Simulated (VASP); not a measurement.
# CmAs (Fm-3m) in VASP: a series of runs

Runs on CmAs. Level: r2SCAN+U. Tasks: single point.

All numbers are computed with VASP 6.6.1; they aren't measurements. Logs are shortened: lines on timing, memory, paths and dates and some standing lists are left out, and cuts for length are marked.

### 1 The cell of the first run

Symmetry: Fm-3m, No. 225, cubic system. The conventional cell has a = 5.941 Å, b = 5.941 Å, c = 5.941 Å, α = 90.00°, β = 90.00°, γ = 90.00°. Within 3.9 Å of Cm (site symmetry m-3m) lie 6 As at 2.97 Å. Within 3.9 Å of As (site symmetry m-3m) lie 6 Cm at 2.97 Å.

### 2 Single point, r2SCAN+U, collinear spin

Input file POSCAR:

```
CmAs
1.0
    5.9409266900      2.9704633500      2.9704633500
    2.9704633500      5.9409266900      2.9704633500
    2.9704633500      2.9704633500      5.9409266900
Cm As
2 2
Direct
    0.0000000000      0.0000000000      0.0000000000
    0.5000000000      0.5000000000      0.5000000000
    0.2500000000      0.2500000000      0.2500000000
    0.7500000000      0.7500000000      0.7500000000
```

Input file INCAR.step1:

```
PREC = Accurate
ENCUT = 520
ISMEAR = -1
SIGMA = 0.0398
LREAL = False
LASPH = True
NELM = 150
ISPIN = 2
MAGMOM = 7 -7 0 0
LMAXMIX = 6
LDAU = True
LDAUTYPE = 2
LDAUL = 3 -1
LDAUU = 5.6 0
LDAUJ = 0 0
NBANDS = 35
GGA = PE
ALGO = Normal
EDIFF = 1E-4
LWAVE = True
LCHARG = False
```

Input file INCAR.step2:

```
PREC = Accurate
ENCUT = 520
EDIFF = 1E-6
ISMEAR = -1
SIGMA = 0.0398
LREAL = False
LASPH = True
NELM = 150
ALGO = Normal
ISIF = 2
LWAVE = False
LCHARG = False
ISPIN = 2
MAGMOM = 7 -7 0 0
LORBIT = 11
LMAXMIX = 6
LDAU = True
LDAUTYPE = 2
LDAUL = 3 -1
LDAUU = 5.6 0
LDAUJ = 0 0
LDAUPRINT = 1
METAGGA = R2SCAN
LMIXTAU = True
NBANDS = 35
ISTART = 1
```

Input file KPOINTS:

```
regular mesh
0
Gamma
  6 6 6
```

Potentials or basis: VASP PAW PBE potentials, release 64 (Cm, As).

The run is started by

```bash
$ cat potpaw_PBE.64/Cm/POTCAR potpaw_PBE.64/As/POTCAR > POTCAR
$ cp INCAR.step1 INCAR
$ mpirun -np 1 vasp_std > vasp.out
$ cp INCAR.step2 INCAR
$ mpirun -np 1 vasp_std > vasp.out
```

OUTCAR:

```text
PREC = Accurate
   ENCUT = 520
   EDIFF = 1E-6
   ISMEAR = -1
   LREAL = False
   LASPH = True
   NELM = 150
   ISIF = 2
   ISPIN = 2
   LORBIT = 11
   METAGGA = R2SCAN
   ISTART = 1

 ion  position               nearest neighbor table
   1  0.000  0.000  0.000-   4 2.97   3 2.97   4 2.97   4 2.97   3 2.97   3 2.97
   2  0.500  0.500  0.500-   3 2.97   4 2.97   3 2.97   3 2.97   4 2.97   4 2.97
   3  0.250  0.250  0.250-   1 2.97   2 2.97   1 2.97   1 2.97   2 2.97   2 2.97
   4  0.750  0.750  0.750-   2 2.97   1 2.97   2 2.97   2 2.97   1 2.97   1 2.97

  LATTYP: Found a trigonal (rhomboedric) cell.
 ALAT       =     7.2761194990
 COS(alpha) =     0.8333333341

  Lattice vectors:

 A1 = (   5.9409266900,   2.9704633500,   2.9704633500)
 A2 = (   2.9704633500,   5.9409266900,   2.9704633500)
 A3 = (   2.9704633500,   2.9704633500,   5.9409266900)

Analysis of symmetry for initial positions (statically):
=====================================================================
 Subroutine PRICEL returns following result:

  LATTYP: Found a face centered cubic cell.
 ALAT       =     5.9409266800
[... 12 lines left out ...]
 Subroutine GETGRP returns: Found 12 space group operations
 (whereof 12 operations were pure point group operations)
 out of a pool of 12 trial point group operations.

The static configuration has the point symmetry D_3d.

Analysis of symmetry for dynamics (positions and initial velocities):
=====================================================================
 Subroutine PRICEL returns following result:

  LATTYP: Found a face centered cubic cell.
 ALAT       =     5.9409266800
[... 12 lines left out ...]
 Subroutine GETGRP returns: Found 12 space group operations
 (whereof 12 operations were pure point group operations)
 out of a pool of 12 trial point group operations.

The dynamic configuration has the point symmetry D_3d.

Analysis of structural, dynamic, and magnetic symmetry:
=====================================================================
 Subroutine PRICEL returns following result:

  LATTYP: Found a face centered cubic cell.
 ALAT       =     5.9409266800
[... 12 lines left out ...]
 Subroutine GETGRP returns: Found 12 space group operations
 (whereof 12 operations were pure point group operations)
 out of a pool of 12 trial point group operations.

The overall configuration has the point symmetry D_3d.

 Subroutine INISYM returns: Found 12 space group operations
 (whereof 12 operations are pure point group operations),
 and found     2 'primitive' translations

----------------------------------------------------------------------------------------

                                     Primitive cell

  volume of cell :      52.4207

  direct lattice vectors                    reciprocal lattice vectors
     0.000000000 -2.970463340  2.970463340     0.168323909 -0.168323909  0.168323909
    -2.970463340  0.000000000  2.970463340    -0.168323909  0.168323909  0.168323909
    -2.970463345 -2.970463345 -0.000000005    -0.168323908 -0.168323908 -0.168323908

[... 166 lines left out ...]

atom =   2  type =  1  l = 3

 onsite density matrix

spin component  1

  0.0080 -0.0000  0.0033  0.0000 -0.0001 -0.0000 -0.0001
 -0.0000  0.0005 -0.0000  0.0000 -0.0000 -0.0000  0.0000
  0.0033 -0.0000  0.0063 -0.0001 -0.0000 -0.0001  0.0001
  0.0000  0.0000 -0.0001  0.0105 -0.0001 -0.0000 -0.0000
 -0.0001 -0.0000 -0.0000 -0.0001  0.0063  0.0001 -0.0033
 -0.0000 -0.0000 -0.0001 -0.0000  0.0001  0.0037 -0.0000
 -0.0001  0.0000  0.0001 -0.0000 -0.0033 -0.0000  0.0080

spin component  2

  0.9943 -0.0000  0.0009 -0.0000  0.0001 -0.0000  0.0001
 -0.0000  0.9924 -0.0000  0.0000 -0.0000  0.0000  0.0000
  0.0009 -0.0000  0.9938  0.0001  0.0000  0.0002 -0.0001
 -0.0000  0.0000  0.0001  0.9950  0.0001  0.0000  0.0000
  0.0001 -0.0000  0.0000  0.0001  0.9938 -0.0002 -0.0009
 -0.0000  0.0000  0.0002  0.0000 -0.0002  0.9932 -0.0000
  0.0001  0.0000 -0.0001  0.0000 -0.0009 -0.0000  0.9943

 occupancies and eigenvectors

  o =  0.0004  v = -0.0016 -1.0000 -0.0012  0.0020 -0.0012 -0.0000  0.0016  0.0000  0.0000  0.0000  0.0000  0.0000  0.0000  0.0000      0.0000  0.0000  0.0000  0.0000  0.0000  0.0000  0.0000  0.0000  0.0000  0.0000  0.0000  0.0000  0.0000  0.0000
  o =  0.0036  v = -0.3536 -0.0000  0.4564  0.0000 -0.4564  0.5774 -0.3536  0.0000  0.0000  0.0000  0.0000  0.0000  0.0000  0.0000      0.0000  0.0000  0.0000  0.0000  0.0000  0.0000  0.0000  0.0000  0.0000  0.0000  0.0000  0.0000  0.0000  0.0000
  o =  0.0038  v =  0.4079 -0.0000 -0.5053 -0.0083  0.0690  0.7530  0.0804  0.0000  0.0000  0.0000  0.0000  0.0000  0.0000  0.0000      0.0000  0.0000  0.0000  0.0000  0.0000  0.0000  0.0000  0.0000  0.0000  0.0000  0.0000  0.0000  0.0000  0.0000
  o =  0.0038  v =  0.2894 -0.0000 -0.4016 -0.0199 -0.6417 -0.3149 -0.4936  0.0000  0.0000  0.0000  0.0000  0.0000  0.0000  0.0000      0.0000  0.0000  0.0000  0.0000  0.0000  0.0000  0.0000  0.0000  0.0000  0.0000  0.0000  0.0000  0.0000  0.0000
  o =  0.0105  v =  0.2959  0.0000  0.2047  0.8143  0.2645  0.0015 -0.3707  0.0000  0.0000  0.0000  0.0000  0.0000  0.0000  0.0000      0.0000  0.0000  0.0000  0.0000  0.0000  0.0000  0.0000  0.0000  0.0000  0.0000  0.0000  0.0000  0.0000  0.0000
  o =  0.0105  v = -0.5736 -0.0000 -0.4563 -0.0553  0.4244  0.0215 -0.5283  0.0000  0.0000  0.0000  0.0000  0.0000  0.0000  0.0000      0.0000  0.0000  0.0000  0.0000  0.0000  0.0000  0.0000  0.0000  0.0000  0.0000  0.0000  0.0000  0.0000  0.0000
  o =  0.0105  v =  0.4564 -0.0035  0.3536 -0.5773  0.3536 -0.0000 -0.4564  0.0000  0.0000  0.0000  0.0000  0.0000  0.0000  0.0000      0.0000  0.0000  0.0000  0.0000  0.0000  0.0000  0.0000  0.0000  0.0000  0.0000  0.0000  0.0000  0.0000  0.0000
  o =  0.9924  v =  0.0000  0.0000  0.0000  0.0000  0.0000  0.0000  0.0000  0.0093  0.9998  0.0072 -0.0118  0.0072 -0.0000 -0.0093      0.0000  0.0000  0.0000  0.0000  0.0000  0.0000  0.0000  0.0000  0.0000  0.0000  0.0000  0.0000  0.0000  0.0000
  o =  0.9930  v =  0.0000  0.0000  0.0000  0.0000  0.0000  0.0000  0.0000  0.4977 -0.0000 -0.6439  0.0559 -0.2796  0.4162 -0.2884      0.0000  0.0000  0.0000  0.0000  0.0000  0.0000  0.0000  0.0000  0.0000  0.0000  0.0000  0.0000  0.0000  0.0000
  o =  0.9930  v =  0.0000  0.0000  0.0000  0.0000  0.0000  0.0000  0.0000  0.0580 -0.0000  0.0314  0.0333 -0.5809 -0.6994 -0.4098      0.0000  0.0000  0.0000  0.0000  0.0000  0.0000  0.0000  0.0000  0.0000  0.0000  0.0000  0.0000  0.0000  0.0000
  o =  0.9934  v =  0.0000  0.0000  0.0000  0.0000  0.0000  0.0000  0.0000  0.3536 -0.0000 -0.4564  0.0000  0.4564 -0.5774  0.3536      0.0000  0.0000  0.0000  0.0000  0.0000  0.0000  0.0000  0.0000  0.0000  0.0000  0.0000  0.0000  0.0000  0.0000
  o =  0.9950  v =  0.0000  0.0000  0.0000  0.0000  0.0000  0.0000  0.0000 -0.4563  0.0204 -0.3535  0.5772 -0.3535 -0.0000  0.4563      0.0000  0.0000  0.0000  0.0000  0.0000  0.0000  0.0000  0.0000  0.0000  0.0000  0.0000  0.0000  0.0000  0.0000
  o =  0.9950  v =  0.0000  0.0000  0.0000  0.0000  0.0000  0.0000  0.0000 -0.5618  0.0000 -0.4710 -0.6734 -0.0150 -0.0365 -0.0865      0.0000  0.0000  0.0000  0.0000  0.0000  0.0000  0.0000  0.0000  0.0000  0.0000  0.0000  0.0000  0.0000  0.0000
  o =  0.9950  v =  0.0000  0.0000  0.0000  0.0000  0.0000  0.0000  0.0000 -0.3162 -0.0000 -0.1709  0.4571  0.5008 -0.0538 -0.6388      0.0000  0.0000  0.0000  0.0000  0.0000  0.0000  0.0000  0.0000  0.0000  0.0000  0.0000  0.0000  0.0000  0.0000

 number of electron      46.0000000 magnetization       0.0000000

 Free energy of the ion-electron system (eV)
  ---------------------------------------------------
  ext. energy  EPLUGINS =         0.00000000
  ---------------------------------------------------
  free energy    TOTEN  =      -224.50973938 eV

  energy without entropy =     -224.50775152  energy(sigma->0) =     -224.50874545

 E-fermi :   7.1709     XC(G=0): -10.9254

 val. band max:        7.1281491064   @ k =   0.1667   0.1667   0.1667
 cond. band min:       7.2380415023   @ k =  -0.3333   0.3333   0.3333
 fundamental gap:      0.1098923959
 Fermi energy:         7.1708795162

 spin component 1

 k-point     1 :       0.0000    0.0000    0.0000
  band No.  band energies     occupation
      1     -46.3248      1.00000
      2     -41.6903      1.00000
      3     -15.4977      1.00000
      4     -15.3375      1.00000
      5     -15.3375      1.00000
      6     -12.5441      1.00000
[... 1817 lines left out ...]
     34      12.4629      0.00000
     35      12.6171      0.00000

 [... further k-points ...]
[... 5 lines left out ...]
  --------------------------------------------------------------------------------------
  -------------------------------------------------------------------------------------
  Total        0.9870974      0.9870974      0.9870974      0.0196003      0.0196003      0.0196003
  in kB       15.0847464     15.0847464     15.0847464      0.2995299      0.2995299      0.2995299
  external PRESSURE =      15.0847464 kB  Pullay stress =       0.0000000 kB

 VOLUME and BASIS-vectors are now :
 -----------------------------------------------------------------------------
  energy-cutoff  :      520.00
  volume of cell :      104.84
      direct lattice vectors                 reciprocal lattice vectors
     5.940926690  2.970463350  2.970463350     0.252485863 -0.084161954 -0.084161954
     2.970463350  5.940926690  2.970463350    -0.084161954  0.252485863 -0.084161954
     2.970463350  2.970463350  5.940926690    -0.084161954 -0.084161954  0.252485863

 POSITION                                       TOTAL-FORCE (eV/Angst)
 -----------------------------------------------------------------------------------
      0.00000      0.00000      0.00000        -0.000000      0.000000      0.000000
      5.94093      5.94093      5.94093         0.000000      0.000000     -0.000000
      2.97046      2.97046      2.97046        -0.000000     -0.000000     -0.000000
      8.91139      8.91139      8.91139         0.000000     -0.000000      0.000000
 -----------------------------------------------------------------------------------
    total drift:                                0.000000     -0.000000      0.000000

  FREE ENERGIE OF THE ION-ELECTRON SYSTEM (eV)
  ---------------------------------------------------
  free  energy   TOTEN  =      -224.5097393805 eV

  energy  without entropy=     -224.5077515161  energy(sigma->0) =     -224.50874545

 total charge

# of ion       s       p       d       f       tot
--------------------------------------------------
    1        2.147   6.329   0.691   6.984  16.151
    2        2.147   6.329   0.691   6.984  16.151
    3        1.205   1.710   0.015   0.000   2.929
    4        1.205   1.710   0.015   0.000   2.929
--------------------------------------------------
tot          6.704  16.077   1.412  13.967  38.160

 magnetization (x)

# of ion       s       p       d       f       tot
--------------------------------------------------
    1        0.031  -0.343   0.153   6.900   6.741
    2       -0.031   0.343  -0.153  -6.900  -6.741
    3        0.000   0.000   0.000   0.000   0.000
    4        0.000   0.000   0.000   0.000   0.000
--------------------------------------------------
tot          0.000   0.000   0.000   0.000   0.000
```

It took 35 min on 1 thread of AMD EPYC 9R45 (Zen 5), shared host; peak memory 0.68 GiB.

Results:

```
Free energy                                           : -224.5097 eV
Pressure                                              : 1.5 GPa
Band gap on the k mesh                                : zero (filled and empty bands overlap)
Net moment                                            : 0.00 μB per cell
Site moments                                          : Cm +6.74, -6.74; As +0.00 μB
Valence electrons inside the program's atomic spheres : Cm 16.15; As 2.93
```

Eigenvalues of the final occupation matrices:
| site | spin | trace | eigenvalues |
| --- | --- | --- | --- |
| site 1 f | 1 | 6.96 | 0.99 0.99 0.99 0.99 0.99 0.99 1.00 |
| site 1 f | 2 | 0.04 | 0.00 0.00 0.00 0.00 0.01 0.01 0.01 |
| site 2 f | 1 | 0.04 | 0.00 0.00 0.00 0.00 0.01 0.01 0.01 |
| site 2 f | 2 | 6.96 | 0.99 0.99 0.99 0.99 0.99 0.99 1.00 |

Caveat: the magnetic or orbital state may not be the lowest; the PAW data sets were made with another functional, which shifts forces and pressure a little; spin-orbit coupling is left out, which moves the levels of the heavy elements; the U is typed as a test and isn't derived for this compound.

### 3 Single point, r2SCAN+U, collinear spin

POSCAR is that of step 2.

Input file INCAR.step1:

```
SYSTEM = CmAs
PREC = Accurate ; ENCUT = 520
ISMEAR = -5 ; SIGMA = 0.0398
LREAL = .False. ; LASPH = .True.
NELM = 150 ; ISPIN = 2
MAGMOM = 7 7 0 0 ; LMAXMIX = 6
LDAU = .True. ; LDAUTYPE = 2
LDAUL = 3 -1 ; LDAUU = 5.6 0
LDAUJ = 0 0 ; NBANDS = 35
GGA = PE ; ALGO = Normal
EDIFF = 1E-4 ; LWAVE = .True.
LCHARG = .False.
```

Input file INCAR.step2:

```
SYSTEM = CmAs
PREC = Accurate ; ENCUT = 520
EDIFF = 1E-7 ; ISMEAR = -1
SIGMA = 0.0398 ; LREAL = .False.
LASPH = .True. ; NELM = 150
ALGO = Normal ; ISIF = 2
LWAVE = .False. ; LCHARG = .False.
ISPIN = 2 ; MAGMOM = 7 7 0 0
LORBIT = 10 ; LMAXMIX = 6
LDAU = .True. ; LDAUTYPE = 2
LDAUL = 3 -1 ; LDAUU = 5.6 0
LDAUJ = 0 0 ; LDAUPRINT = 1
METAGGA = R2SCAN ; LMIXTAU = .True.
NBANDS = 35 ; ISTART = 1
```

Input file KPOINTS:

```
Automatic mesh
0
Gamma
  6 6 6
  0 0 0
```

Potentials or basis: VASP PAW PBE potentials, release 64 (Cm, As).

The run is started by

```bash
$ cat potpaw_PBE.64/Cm/POTCAR potpaw_PBE.64/As/POTCAR > POTCAR
$ cp INCAR.step1 INCAR
$ mpirun -np 1 vasp_std > vasp.out
$ cp INCAR.step2 INCAR
$ mpirun -np 1 vasp_std > vasp.out
```

Wall time 49 min (1 thread of Intel Xeon Platinum 8488C (Sapphire Rapids), shared host); peak memory 0.67 GiB.

It converged, with:

```
Free energy                                           : -224.5022 eV
Pressure                                              : 1.4 GPa
Band gap on the k mesh                                : zero (filled and empty bands overlap)
Net moment                                            : 14.01 μB per cell
Site moments                                          : Cm +6.70; As -0.13 μB
Valence electrons inside the program's atomic spheres : Cm 16.15; As 2.93
```

Levels at points of the mesh, in eV from the Fermi level:
Spin up:
```csv
k point,band 26,band 27,band 28,band 29,band 30,band 31,band 32,band 33,band 34,band 35
"(0.00, 0.00, 0.00)",-2.31,-2.31,0.82,0.82,0.82,1.36,1.36,1.36,2.27,2.27
"(0.50, 0.00, 0.00)",-3.42,-2.08,-2.08,-1.48,-1.48,1.52,1.52,4.48,4.48,4.54
"(0.50, 0.50, 0.00)",-2.31,-2.31,-2.29,-0.58,-0.28,-0.28,3.30,3.52,4.16,4.17
"(0.50, 0.50, 0.50)",-2.52,-1.31,-1.31,-1.31,-1.31,2.19,2.19,2.48,2.48,2.48
```
Spin down:
| k point | band 13 | band 14 | band 15 | band 16 | band 17 | band 18 | band 19 | band 20 |
| --- | --- | --- | --- | --- | --- | --- | --- | --- |
| (0.00, 0.00, 0.00) | -2.04 | -0.01 | -0.01 | -0.01 | 2.39 | 2.39 | 2.39 | 3.50 |
| (0.50, 0.00, 0.00) | -1.83 | -1.83 | -1.41 | -1.41 | 2.00 | 2.00 | 4.62 | 4.62 |
| (0.50, 0.50, 0.00) | -2.04 | -1.96 | -0.61 | -0.61 | 0.21 | 3.58 | 4.41 | 4.65 |
| (0.50, 0.50, 0.50) | -1.28 | -1.28 | -1.28 | -1.28 | 2.58 | 2.58 | 3.37 | 3.37 |

Eigenvalues of the final occupation matrices:
```csv
site,spin,trace,eigenvalues
site 1 f,1,6.95,0.99 0.99 0.99 0.99 0.99 0.99 0.99
site 1 f,2,0.05,0.00 0.00 0.00 0.00 0.01 0.01 0.01
site 2 f,1,6.95,0.99 0.99 0.99 0.99 0.99 0.99 0.99
site 2 f,2,0.05,0.00 0.00 0.00 0.00 0.01 0.01 0.01
```

Caveat: the magnetic or orbital state may not be the lowest; the PAW data sets were made with another functional, which shifts forces and pressure a little; spin-orbit coupling is left out, which moves the levels of the heavy elements; the U is typed as a test and isn't derived for this compound.

The gap in the log of VASP goes by the Fermi energy; the results here count the filled bands.